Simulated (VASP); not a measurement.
Input of a VASP 6.6.1 run:

File INCAR:

```
SYSTEM = HfZrTe2Se2
PREC = Accurate ; ENCUT = 400
EDIFF = 1E-6 ; ISMEAR = 0
SIGMA = 0.05 ; LREAL = .FALSE.
LASPH = .TRUE. ; NELM = 120
ALGO = Normal ; ISIF = 2
LWAVE = .FALSE. ; LCHARG = .FALSE.
LDIPOL = .TRUE. ; IDIPOL = 3
DIPOL = 0.5 0.5 0.392 ; GGA = PE
IVDW = 12 ; NBANDS = 32
GGA_COMPAT = .FALSE. ; NELMDL = -8
```

File KPOINTS:

```
Automatic mesh
0
G
  9 9 1
  0 0 0
```

POSCAR

```
HfZrTe2Se2
1.0
    3.8100755996      0.0000000000      0.0000000000
   -1.9050377998      3.2996222596      0.0000000000
    0.0000000000      0.0000000000     24.3967316619
Zr Se Hf Te
1 2 1 2
Direct
    0.0000000000      0.0000000000      0.2487077969
    0.3333333333      0.6666666667      0.3128704621
    0.6666666667      0.3333333333      0.1844509364
    0.6666666667      1.5000000000      0.5345851397
    0.3333333333      0.8333333333      0.6114565962
    0.3333333333      0.8333333333      0.4582279227
```

Potentials or basis: VASP PAW PBE potentials, release 64 (Zr_sv, Se, Hf_pv, Te).

Run with:

```console
$ cat potpaw_PBE.64/Zr_sv/POTCAR potpaw_PBE.64/Se/POTCAR potpaw_PBE.64/Hf_pv/POTCAR potpaw_PBE.64/Te/POTCAR > POTCAR
$ mpirun -np 1 vasp_std > vasp.out
```

(1) Estimate the dispersion energy per atom.

(2) Estimate the band gap on the k mesh.

Answers

(1) -0.336 eV.

(2) 0.08 eV (least direct gap 0.50 eV).

Caveat: the cell differs from its parent crystal (layers slid over each other, then relaxed in part); semilocal functionals underestimate gaps, and a narrow one can read as zero; spin-orbit coupling is left out, which moves the levels of the heavy elements.

The PBE+D3(BJ) single point behind this (6 atoms in its input) needed 7.6 min of wall time on one MPI rank of virtual AMD Turin. The host was shared with other jobs, which can slow a run.
